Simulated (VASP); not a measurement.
Wanted: the native input for a VASP 6.6.1 run.

```
Task                   : single point
Functional             : r2SCAN
Potentials or basis    : VASP PAW PBE potentials, release 64 (Ga_d, N)
Cutoff                 : 520 eV
k mesh                 : 10 × 10 × 10
Occupations            : gaussian, width 0.01 eV
Spin                   : no spin polarisation
Dipole correction      : no
Further INCAR settings : ALGO = Normal; EDIFF = 1e-06; NBANDS = 16
```

GaN:

```
Ga N
1.0
    -0.05566    2.24895    2.24895
     2.24895   -0.05566    2.24895
     2.19329    2.19329    0.00000
Ga N
1 1
Cartesian
  0.0000 0.0000 -0.0162
  1.0966 1.0966 1.1407
```

This cell differs from its parent crystal: shear xy strain -5.0%.

One way to write it, as run:

POSCAR

```
GaN
1.0
   -0.0556615782      2.2489526566      2.2489526566
    2.2489526566     -0.0556615782      2.2489526566
    2.1932910783      2.1932910783      0.0000000000
Ga N
1 1
Direct
   -0.0035965286     -0.0035965286      0.0035965286
    0.2535965286      0.2535965286      0.2464034714
```

INCAR.step1

```
PREC = Accurate
ENCUT = 520
ISMEAR = 0
SIGMA = 0.01
LREAL = F
LASPH = T
NELM = 60
NBANDS = 16
GGA = PE
ALGO = Normal
EDIFF = 1E-4
LWAVE = T
LCHARG = F
```

INCAR.step2

```
PREC = Accurate
ENCUT = 520
EDIFF = 1E-6
ISMEAR = 0
SIGMA = 0.01
LREAL = F
LASPH = T
NELM = 60
ALGO = Normal
ISIF = 2
LWAVE = F
LCHARG = T
METAGGA = R2SCAN
LMIXTAU = T
LELF = T
LVHAR = T
NBANDS = 16
ISTART = 1
```

KPOINTS

```
regular mesh
0
Gamma
  10 10 10
```

Potentials or basis: VASP PAW PBE potentials, release 64 (Ga_d, N).

Launch:

```console
$ cat potpaw_PBE.64/Ga_d/POTCAR potpaw_PBE.64/N/POTCAR > POTCAR
$ cp INCAR.step1 INCAR
$ mpirun -np 1 vasp_std > vasp.out
$ cp INCAR.step2 INCAR
$ mpirun -np 1 vasp_std > vasp.out
```

Results of the run:

```json
{
 "Pressure": "1.1 GPa",
 "Largest force": "0.014 eV/Å",
 "Band gap on the k mesh": "1.94 eV"
}
```

Caveat: the cell differs from its parent crystal (shear xy strain -5.0%); the structure was generated, so it needn't be the stable form of GaN; the PAW data sets were made with another functional, which shifts forces and pressure a little.

It took 3.8 min on 1 thread of AMD EPYC 7R13 Processor (Zen 3), with other jobs on the host, peak memory 0.16 GiB.
